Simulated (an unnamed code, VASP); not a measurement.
## Sb: VASP beside the unnamed code

```
Sb
1.0
     2.16083    1.24756    3.67607
    -2.16083    1.24756    3.67607
     0.00000   -2.49511    3.67607
Sb
2
Direct
  0.23652 0.23652 0.23652
  0.76348 0.76348 0.76348
```

Alike in both runs: functional PBE; dispersion D3(BJ); k mesh 18 × 18 × 18; occupations gaussian, width 0.1 eV; no spin polarisation.

The unnamed code relaxed the structure, and its values are those at the end. VASP's run is a single point on that final structure, the one shown.

|  | VASP | unnamed code |
| --- | --- | --- |
| version | VASP 6.6.1 | unnamed code |
| potentials or method | VASP PAW PBE potentials, release 64 (Sb) | scalar-relativistic, plane waves, PAW |
| plane-wave cutoff (eV) | 500 | 420 |
| valence electrons in the cell | 10 | 30 |

|  | VASP | unnamed code | unnamed code less VASP |
| --- | --- | --- | --- |
| gap on the k mesh at the Fermi level (eV) | none | none | - |
| pressure (GPa) | 0.1 | 0.0 | -0.06 |
| rms of the force components (eV/Å) | 0.021 | 0.001 | -0.0202 |

A gap of «none» marks a metal or a gap that the smearing closes. VASP's potentials hold 10 valence electrons a cell and the unnamed code's 30, so a difference there can come from the potentials and not from the codes.

Spin-orbit coupling is off throughout.

Time and hardware:

|  | VASP | unnamed code |
| --- | --- | --- |
| wall time | not given | 157 s |
| run on | 1 core | 1 thread |
| processor | Intel Xeon 8259CL | Intel Xeon at 2.7 GHz |
| launch command | `mpirun -np 1 vasp_std > vasp.out` | `dft run input.yaml --threads 1 --pin off --max-ram 3072MiB --backend cpu --events-out ev --progress --plain --runs-dir out` |

Each time is that of a single run on a shared host, so it is rough. The unnamed code's time covers its whole relaxation, of 6 steps. The unnamed code was a development build.
